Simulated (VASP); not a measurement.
Runs of VASP 6.6.1 on C. The structure is that of space group R-3m (No. 166), or close to it. The cells are those of the table. 

```csv
cell,pressure (GPa),largest force (eV/Å)
"a = 8.348 Å, angles 16.9°, 4 atoms",(a),-
"a = 8.404 Å, angles 16.9°, 4 atoms",-5.5,-
"a = 8.515 Å, angles 16.9°, 4 atoms",(b),0.01
"a = 8.460 Å, angles 16.9°, 4 atoms",-9.6,0.01
"a = 8.233 Å, angles 16.9°, 4 atoms",9.3,0.01
"a = 8.569 Å, angles 16.9°, 4 atoms",-16.8,0.01
"a = 8.291 Å, angles 16.9°, 4 atoms",3.9,-
```

Alike in all rows: task single point; level LDA; potentials or basis VASP PAW LDA potentials, release 64 (C); no spin polarisation; k mesh 11 × 11 × 11; cutoff (eV) 520; smearing methfessel-paxton 0.01 eV.

Task: Fill in the values left out.

Result: (a) -1.0; (b) -13.3.

Caveats: the stress differs along the axes, from -8 to -1 GPa (at least some runs); the stress differs along the axes, from -20 to -1 GPa (at least some runs); the stress differs along the axes, from -14 to -1 GPa (at least some runs); the stress differs along the axes, from -1 to 15 GPa (at least some runs); the stress differs along the axes, from -25 to -1 GPa (at least some runs); the stress differs along the axes, from -1 to 6 GPa (at least some runs).

Time and hardware: 7 timed runs behind this (LDA single point; inputs of 4 atoms) took 11 to 17 min of wall time each (median 14 min), on one MPI rank of Intel Xeon Platinum 8259CL (Skylake/Cascade Lake). Launch command: `mpirun -np 1 vasp_std > vasp.out`. The hosts were shared, so the times are rough.
